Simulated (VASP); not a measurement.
Input of a VASP 6.6.1 run:

File POSCAR:

```
Sr2ZnPd6W
1.0
    0.0000000000      4.4356910000      4.4356910000
    4.4356910000      0.0000000000      4.4356910000
    4.4356910000      4.4356910000      0.0000000000
Zn W Pd Sr
1 1 6 2
Direct
    0.5000000000      0.5000000000      0.5000000000
    0.0000000000      0.0000000000      0.0000000000
    0.7250000000      0.2750000000      0.2750000000
    0.2750000000      0.7250000000      0.2750000000
    0.2750000000      0.7250000000      0.7250000000
    0.7250000000      0.2750000000      0.7250000000
    0.2750000000      0.2750000000      0.7250000000
    0.7250000000      0.7250000000      0.2750000000
    0.2500000000      0.2500000000      0.2500000000
    0.7500000000      0.7500000000      0.7500000000
```

File INCAR.step1:

```
PREC     = Accurate       # precision mode
ENCUT    = 520            # plane-wave cutoff, eV
ISMEAR   = -1             # smearing method
SIGMA    = 0.0392         # smearing width, eV
LREAL    = False          # projectors in reciprocal space
LASPH    = True           # aspherical terms in the spheres
NELM     = 100            # most SCF steps
NBANDS   = 64             # bands
GGA      = PE             # functional
ALGO     = Normal         # electronic algorithm
EDIFF    = 1E-4           # SCF threshold, eV
LWAVE    = True           # write WAVECAR
LCHARG   = False          # write CHGCAR
```

Contents of INCAR.step2:

```
PREC     = Accurate       # precision mode
ENCUT    = 520            # plane-wave cutoff, eV
EDIFF    = 1E-6           # SCF threshold, eV
ISMEAR   = -1             # smearing method
SIGMA    = 0.0392         # smearing width, eV
LREAL    = False          # projectors in reciprocal space
LASPH    = True           # aspherical terms in the spheres
NELM     = 100            # most SCF steps
ALGO     = Normal         # electronic algorithm
ISIF     = 2              # what is computed and relaxed
LWAVE    = False          # write WAVECAR
LCHARG   = False          # write CHGCAR
METAGGA  = R2SCAN         # meta-GGA
LMIXTAU  = True         
NBANDS   = 64             # bands
ISTART   = 1
```

Contents of KPOINTS:

```
regular mesh
0
Gamma
  7 7 7
```

Potentials or basis: VASP PAW PBE potentials, release 64 (Zn, W_sv, Pd, Sr_sv).

Launch:

```console
$ cat potpaw_PBE.64/Zn/POTCAR potpaw_PBE.64/W_sv/POTCAR potpaw_PBE.64/Pd/POTCAR potpaw_PBE.64/Sr_sv/POTCAR > POTCAR
$ cp INCAR.step1 INCAR
$ mpirun -np 1 vasp_std > vasp.out
$ cp INCAR.step2 INCAR
$ mpirun -np 1 vasp_std > vasp.out
```

Q: What does it give for the band gap on the k mesh?

A: Zero (bands 53 and 54 overlap by 0.60 eV).

Q: Predict the pressure.

A: 45.2 GPa.

Q: What does it give for the largest force?

A: 8.473 eV/Å.

Forces in eV/Å, atoms in the order of the input:
```
Zn   0.000  0.000  0.000
W    0.000  0.000  0.000
Pd  -8.473  0.000  0.000
Pd   0.000 -8.473  0.000
Pd   8.473  0.000  0.000
Pd   0.000  8.473  0.000
Pd   0.000  0.000 -8.473
Pd   0.000  0.000  8.473
Sr   0.000  0.000  0.000
Sr   0.000  0.000  0.000
```

Caveat: the cell stands under pressure; the PAW data sets were made with another functional, which shifts forces and pressure a little; spin-orbit coupling is left out, which moves the levels of the heavy elements.

Timing: the r2SCAN single point behind this (10 atoms in its input) needed 27 min of wall time on one MPI rank of Intel Xeon 8481C. The host was shared with other jobs.
